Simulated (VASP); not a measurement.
# TaSe2 in VASP: single point with PBEsol+D3(BJ)

Aim: the single point of TaSe2 with PBEsol+D3(BJ).

Program: VASP 6.6.1. These are calculated values, not measurements. Logs are shortened: lines on timing, memory, paths and dates and some standing lists are left out, and cuts for length are marked.

## Step 1: The cell of the first run

The cell holds a slab with vacuum, 3 atoms: a = 3.374 Å, b = 3.374 Å, c = 21.540 Å, α = 90.00°, β = 90.00°, γ = 120.00°.

## Step 2: Single point, PBEsol+D3(BJ)

The input, INCAR:

```
SYSTEM = TaSe2
ALGO = Normal
DIPOL = 0.5 0.5 0.428
EDIFF = 1E-6
ENCUT = 400
GGA = PS
GGA_COMPAT = .FALSE.
IDIPOL = 3
ISIF = 2
ISMEAR = 0
IVDW = 12
LASPH = .TRUE.
LCHARG = .FALSE.
LDIPOL = .TRUE.
LREAL = .FALSE.
LWAVE = .FALSE.
NBANDS = 18
NELM = 120
NELMDL = -8
PREC = Accurate
SIGMA = 0.04
```

The input, KPOINTS:

```
k-points
0
G
  12 12 1
  0 0 0
```

The input, POSCAR:

```
TaSe2
1.0
    3.3738323494      0.0000000000      0.0000000000
   -1.6869161747      2.9218245227      0.0000000000
    0.0000000000      0.0000000000     21.5400000000
Se Ta
2 1
Direct
    0.6666666667      0.3333333333      0.3503828016
    0.6666666667      0.3333333333      0.5060849684
    0.3333333333      0.6666666667      0.4284649293
```

Potentials or basis: VASP PAW PBE potentials, release 64 (Se, Ta_pv).

On the command line:

```console
cat potpaw_PBE.64/Se/POTCAR potpaw_PBE.64/Ta_pv/POTCAR > POTCAR
mpirun -np 1 vasp_std > vasp.out
```

OUTCAR:

```text
SYSTEM = TaSe2
   EDIFF = 1E-6
   ENCUT = 400
   GGA = PS
   ISIF = 2
   ISMEAR = 0
   IVDW = 12
   LASPH = .TRUE.
   LREAL = .FALSE.
   NELM = 120
   NELMDL = -8
   PREC = Accurate
 IVDW          = 12

 ion  position               nearest neighbor table
   1  0.667  0.333  0.350-   3 2.57   3 2.57   3 2.57
   2  0.667  0.333  0.506-   3 2.57   3 2.57   3 2.57
   3  0.333  0.667  0.428-   2 2.57   2 2.57   2 2.57   1 2.57   1 2.57   1 2.57

  LATTYP: Found a hexagonal cell.
 ALAT       =     3.3738323494
 C/A-ratio  =     6.3844310473

  Lattice vectors:

 A1 = (   3.3738323494,   0.0000000000,   0.0000000000)
 A2 = (  -1.6869161747,   2.9218245227,   0.0000000000)
 A3 = (   0.0000000000,   0.0000000000,  21.5400000000)

Analysis of symmetry for initial positions (statically):
=====================================================================
 Subroutine PRICEL returns:
 Original cell was already a primitive cell.

 Routine SETGRP: Setting up the symmetry group for a
 hexagonal supercell.

 Subroutine GETGRP returns: Found  6 space group operations
 (whereof  6 operations were pure point group operations)
 out of a pool of 24 trial point group operations.

The static configuration has the point symmetry C_3v.

Analysis of symmetry for dynamics (positions and initial velocities):
=====================================================================
 Subroutine PRICEL returns:
 Original cell was already a primitive cell.

 Routine SETGRP: Setting up the symmetry group for a
 hexagonal supercell.

 Subroutine GETGRP returns: Found  6 space group operations
 (whereof  6 operations were pure point group operations)
 out of a pool of 24 trial point group operations.

The dynamic configuration has the point symmetry C_3v.

 Subroutine INISYM returns: Found  6 space group operations
 (whereof  6 operations are pure point group operations),
 and found     1 'primitive' translations

----------------------------------------------------------------------------------------

                                     Primitive cell

  volume of cell :     212.3359

  direct lattice vectors                    reciprocal lattice vectors
     3.373832349  0.000000000  0.000000000     0.296398842  0.171125951  0.000000000
    -1.686916175  2.921824523  0.000000000     0.000000000  0.342251902  0.000000000
     0.000000000  0.000000000 21.540000000     0.000000000  0.000000000  0.046425255

  length of vectors
     3.373832349  3.373832349 21.540000000     0.342251902  0.342251902  0.046425255

  position of ions in fractional coordinates (direct lattice)
     0.666666667  0.333333333  0.350382802
     0.666666667  0.333333333  0.506084968
     0.333333333  0.666666667  0.428464929

  ion indices of the primitive-cell ions
   primitive index   ion index
                 1           1
                 2           2
                 3           3

----------------------------------------------------------------------------------------

 KPOINTS: k-points

Automatic generation of k-mesh.
 Grid dimensions read from file:
 generate k-points for:   12   12    1

 Generating k-lattice:

  Cartesian coordinates                     Fractional coordinates (reciprocal lattice)
     0.024699903  0.014260496  0.000000000     0.083333333  0.000000000  0.000000000
     0.000000000  0.028520992  0.000000000     0.000000000  0.083333333  0.000000000
     0.000000000  0.000000000  0.046425255     0.000000000  0.000000000  1.000000000

  Length of vectors
     0.028520992  0.028520992  0.046425255

  Shift w.r.t. Gamma in fractional coordinates (k-lattice)
     0.000000000  0.000000000  0.000000000

 Subroutine IBZKPT returns following result:
 ===========================================

 Found     19 irreducible k-points:

 Following reciprocal coordinates:
            Coordinates               Weight
  0.000000  0.000000  0.000000      1.000000
  0.083333 -0.000000  0.000000      6.000000
  0.166667 -0.000000  0.000000      6.000000
  0.250000  0.000000  0.000000      6.000000
  0.333333 -0.000000  0.000000      6.000000
  0.416667  0.000000  0.000000      6.000000
[... 11 lines left out ...]
  0.333333  0.250000  0.000000     12.000000
  0.333333  0.333333  0.000000      2.000000
   k-points           NKPTS =     19   k-points in BZ     NKDIM =     19   number of bands    NBANDS=     18
   number of dos      NEDOS =    301   number of ions     NIONS =      3
   total plane-waves  NPLWV =  82944
   dimension x,y,z NGX =    24 NGY =   24 NGZ =  144
   dimension x,y,z NGXF=    48 NGYF=   48 NGZF=  288
   ions per type =               2   1
   NGX,Y,Z   is equivalent  to a cutoff of  11.83, 11.83, 11.11 a.u.
   NGXF,Y,Z  is equivalent  to a cutoff of  23.65, 23.65, 22.23 a.u.
 SYSTEM =  TaSe2
   PREC   = accura    normal or accurate (medium, high low for compatibility)
   ISTART =      0    job   : 0-new  1-cont  2-samecut
   ICHARG =      2    charge: 1-file 2-atom 10-const
   ISPIN  =      1    spin polarized calculation?
   LNONCOLLINEAR =      F non collinear calculations
   LSORBIT =      F    spin-orbit coupling
   LASPH  =      T    aspherical Exc in radial PAW
   ENCUT  =  400.0 eV  29.40 Ry    5.42 a.u.   5.50  5.50 35.13*2*pi/ulx,y,z
   NELM   =    120;   NELMIN=  2; NELMDL= -8     # of ELM steps
   EDIFF  = 0.1E-05   stopping-criterion for ELM
   LREAL  =      F    real-space projection
   EDIFFG = 0.1E-04   stopping-criterion for IOM
   NSW    =      0    number of steps for IOM
   IBRION =     -1    ionic relax: 0-MD 1-quasi-New 2-CG
   NFREE  =      0    steps in history (QN), initial steepest desc. (CG)
   ISIF   =      2    stress and relaxation
   ISYM   =      2    0-nonsym 1-usesym 2-fastsym
   POTIM  = 0.5000    time-step for ionic-motion
   TEBEG  =    0.0;   TEEND  =   0.0 temperature during run
   PSTRESS=    0.0 pullay stress
   NELECT =      23.0000    total number of electrons
   NUPDOWN=      -1.0000    fix difference up-down
   EMIN   =  10.00;   EMAX   =-10.00  energy-range for DOS
   EFERMI =   0.00;   METHOD = LEGACY
   ISMEAR =     0;   SIGMA  =   0.04  broadening in eV -4-tet -1-fermi 0-gaus
   EFERMI_NEDOS =   21; number of points for ismear=-14 and -15
   IALGO  =     38    algorithm
   IMIX   =      4    mixing-type and parameters
     AMIX     =   0.40;   BMIX     =  1.00
     AMIX_MAG =   1.60;   BMIX_MAG =  1.00
  volume/ion in A,a.u.               =      70.78       477.64
  Fermi-wavevector in a.u.,A,eV,Ry     =   0.780386  1.474716  8.285987  0.609003
  Thomas-Fermi vector in A             =   1.883687
   LORBIT       =      0    0 simple, 1 ext, 2 COOP (PROOUT), +10 PAW based schemes
   GGA     = PS    functional components
   LHFCALC =     F    Hartree Fock is set to
   AEXX    =    0.0000 exact exchange contribution
   IVDW    =    12    specifies the selected vdW correction
   LEPSILON=     F    determine dielectric tensor
   LRPA    =     F    only Hartree local field effects (RPA)
 non-spin polarized calculation
 Gauss-broadening in eV      SIGMA  =   0.04
  energy-cutoff  :      400.00
  volume of cell :      212.34
 maximum number of plane-waves:      3935
 NGX is ok and might be reduce to    24
   NGX = 11   NGY = 11   NGZ = 71

 dipolmoment           0.000000      0.000000      0.000724 electrons x Angstroem

 number of electron      23.0000009 magnetization

 dipolmoment           0.000000      0.000000     -0.000979 electrons x Angstroem

 Free energy of the ion-electron system (eV)
  ---------------------------------------------------
  ext. energy  EPLUGINS =         0.00000000
  ---------------------------------------------------
  free energy    TOTEN  =       -22.65961541 eV

  energy without entropy =      -22.65779585  energy(sigma->0) =      -22.65870563

 E-fermi :  -2.5328     XC(G=0):  -3.6266

 val. band max:       -2.5561869774   @ k =   0.2500   0.1667   0.0000
 cond. band min:      -2.4405366383   @ k =   0.1667   0.0833   0.0000
 fundamental gap:      0.1156503391
 Fermi energy:        -2.5327712905

 k-point     1 :       0.0000    0.0000    0.0000
  band No.  band energies     occupation
      1     -36.9320      2.00000
      2     -36.8126      2.00000
      3     -36.8126      2.00000
      4     -16.7667      2.00000
      5     -15.4961      2.00000
      6      -8.1836      2.00000
[... 10 lines left out ...]
     17       1.9314      0.00000
     18       2.6552      0.00000

 k-point     2 :       0.0833   -0.0000    0.0000
  band No.  band energies     occupation
      1     -36.9283      2.00000
      2     -36.8308      2.00000
      3     -36.8168      2.00000
      4     -16.6689      2.00000
      5     -15.4530      2.00000
      6      -8.0555      2.00000
[... 10 lines left out ...]
     17       2.3866      0.00000
     18       2.7927      0.00000

 k-point     3 :       0.1667   -0.0000    0.0000
  band No.  band energies     occupation
      1     -36.9183      2.00000
      2     -36.8801      2.00000
      3     -36.8281      2.00000
      4     -16.3900      2.00000
      5     -15.3304      2.00000
      6      -7.6995      2.00000
[... 10 lines left out ...]
     17       2.9314      0.00000
     18       3.1677      0.00000

 k-point     4 :       0.2500    0.0000    0.0000
  band No.  band energies     occupation
      1     -36.9466      2.00000
      2     -36.9046      2.00000
      3     -36.8436      2.00000
      4     -15.9755      2.00000
      5     -15.1493      2.00000
      6      -7.2545      2.00000
[... 270 lines left out ...]
      4     -14.9868      2.00000
      5     -14.7153      2.00000
      6      -7.4993      2.00000
[... 10 lines left out ...]
     17       4.0908      0.00000
     18       5.1222      0.00000

 k-point    18 :       0.3333    0.2500    0.0000
  band No.  band energies     occupation
      1     -37.0317      2.00000
      2     -36.9504      2.00000
      3     -36.8721      2.00000
      4     -14.7744      2.00000
      5     -14.6202      2.00000
      6      -7.5279      2.00000
[... 10 lines left out ...]
     17       3.5808      0.00000
     18       4.9432      0.00000

 k-point    19 :       0.3333    0.3333    0.0000
  band No.  band energies     occupation
      1     -37.0123      2.00000
      2     -36.9809      2.00000
      3     -36.8702      2.00000
      4     -14.6981      2.00000
      5     -14.5824      2.00000
      6      -7.3261      2.00000
[... 10 lines left out ...]
     17       3.7739      0.00000
     18       4.3627      0.00000

------------------------ aborting loop because EDIFF is reached ----------------------------------------

 vacuum level on the upper side and lower side of the slab       (xc-potential included)        -0.169        -0.153

 Edisp (eV)   -0.83733

 E8    (eV) :    -0.5881

  FORCE on cell =-STRESS in cart. coord.  units (eV):
  Direction    XX          YY          ZZ          XY          YZ          ZX
  --------------------------------------------------------------------------------------
  -------------------------------------------------------------------------------------
  Total       0.64646     0.64646     0.20653    -0.00000     0.00000     0.00000
  in kB       4.87788     4.87788     1.55841    -0.00000     0.00000     0.00000
  external pressure =        3.77 kB  Pullay stress =        0.00 kB

 VOLUME and BASIS-vectors are now :
 -----------------------------------------------------------------------------
  energy-cutoff  :      400.00
  volume of cell :      212.34
      direct lattice vectors                 reciprocal lattice vectors
     3.373832349  0.000000000  0.000000000     0.296398842  0.171125951  0.000000000
    -1.686916175  2.921824523  0.000000000     0.000000000  0.342251902  0.000000000
     0.000000000  0.000000000 21.540000000     0.000000000  0.000000000  0.046425255

 POSITION                                       TOTAL-FORCE (eV/Angst)
 -----------------------------------------------------------------------------------
      1.68692      0.97394      7.54725         0.000000      0.000000     -0.016215
      1.68692      0.97394     10.90107         0.000000      0.000000      0.126509
     -0.00000      1.94788      9.22913        -0.000000     -0.000000     -0.110294
 -----------------------------------------------------------------------------------
    total drift:                                0.000000     -0.000000      0.000283

  FREE ENERGIE OF THE ION-ELECTRON SYSTEM (eV)
  ---------------------------------------------------
  free  energy   TOTEN  =       -23.4969442567 eV

  energy  without entropy=      -23.4951247023  energy(sigma->0) =      -23.49603448

 vacuum level on the upper side and lower side of the slab         2.755         2.771
```

Wall time 92 s (1 thread of Intel Xeon 8481C, shared host); peak memory 0.28 GiB.

What came out:

* Free energy: -23.4969 eV
* Largest force: 0.127 eV/Å
* Band gap on the k mesh: zero (an odd number of electrons rules out a gap without spin polarisation)
* Dispersion energy per atom: -0.279 eV

Forces on the atoms (eV/Å):
```
Se   0.000  0.000 -0.016
Se   0.000  0.000  0.127
Ta   0.000  0.000 -0.110
```

Caveat: the PAW data sets were made with another functional, which shifts forces and pressure a little; spin-orbit coupling is left out, which moves the levels of the heavy elements; an odd number of electrons without spin polarisation forces a metal; a magnetic or distorted state may lie lower.

The gap in the log of VASP goes by the Fermi energy; the results here count the filled bands.